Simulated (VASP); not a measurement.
Here is a VASP 6.6.1 calculation.

File INCAR:

```
ALGO     = Normal         # electronic algorithm
EDIFF    = 1E-8           # SCF threshold, eV
ENCUT    = 520            # plane-wave cutoff, eV
GGA      = PE             # functional
ISIF     = 2              # what is computed and relaxed
ISMEAR   = -1             # smearing method
ISPIN    = 2              # spin polarisation
LASPH    = T              # aspherical terms in the spheres
LCHARG   = F              # write CHGCAR
LEFG     = T            
LMAXMIX  = 4              # l up to which the mixer works
LORBIT   = 11             # projections on sites
LREAL    = F              # projectors in reciprocal space
LWAVE    = F              # write WAVECAR
MAGMOM   = 3              # initial moments
NBANDS   = 14             # bands
NELM     = 150            # most SCF steps
PREC     = Accurate       # precision mode
SIGMA    = 0.03           # smearing width, eV
```

KPOINTS

```
k-points
0
Gamma
  5 5 5
```

The input POSCAR:

```
Fe
1.0
    2.3678415350      0.0000000000      0.0000000000
    0.0000000000      2.3678415350      0.0000000000
    0.0000000000      0.0000000000      2.3678415350
Fe
1
Direct
    0.0000000000      0.0000000000      0.0000000000
```

Potentials or basis: VASP PAW PBE potentials, release 64 (Fe).

Launch:

```bash
$ cat potpaw_PBE.64/Fe/POTCAR > POTCAR
$ mpirun -np 1 vasp_std > vasp.out
```

Task: Estimate the net moment.

Result: 1.70 μB per cell.

Task: What does it give for the site moments?

Result: Fe +1.72 μB.

Task: Estimate the pressure.

Result: -9.7 GPa.

Caveat: the k points lie up to 0.53 Å⁻¹ apart.

The VASP run behind this needed 5.3 s on one MPI rank of AMD EPYC 7R13 (Zen 3). The host was shared, so the time is rough.
